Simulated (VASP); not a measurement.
A run of VASP 6.6.1 is set up as follows.

File INCAR:

```
PREC = Accurate
ENCUT = 500
EDIFF = 1E-6
ISMEAR = 0
SIGMA = 0.2
LREAL = F
LASPH = T
NELM = 120
ALGO = Normal
ISIF = 2
LWAVE = F
LCHARG = F
GGA = PE
NBANDS = 40
GGA_COMPAT = F
```

KPOINTS

```
regular mesh
0
Gamma
  3 4 4
```

File POSCAR:

```
Zr2Cl
1.0
    6.4544723275      0.0000000000      0.0000000000
    0.0000000000      3.2530693665      3.0267688606
    0.0000000000     -3.2530693665      3.0267688606
Zr Cl
4 2
Direct
    0.8443798693      1.0143486227      0.3572580655
    0.1556201307      0.3572580655      1.0143486227
    0.6556201307      0.5143486227      0.8572580655
    0.3443798693      0.8572580655      0.5143486227
    0.5000000000      1.0381463118      1.0381463118
    0.0000000000      0.5381463118      0.5381463118
```

Potentials or basis: VASP PAW PBE potentials, release 64 (Zr_sv, Cl).

The run is started by

```bash
$ cat potpaw_PBE.64/Zr_sv/POTCAR potpaw_PBE.64/Cl/POTCAR > POTCAR
$ mpirun -np 1 vasp_std > vasp.out
```

(1) What does it give for the band gap on the k mesh?

(2) What does it give for the pressure?

## Answers

(1) zero (bands 31 and 32 overlap by 0.24 eV).

(2) 0.1 GPa.

The PBE single point behind this (6 atoms in its input) took 49 s of wall time on one MPI rank of Intel Xeon 8481C. The host was shared with other jobs, which can slow a run.
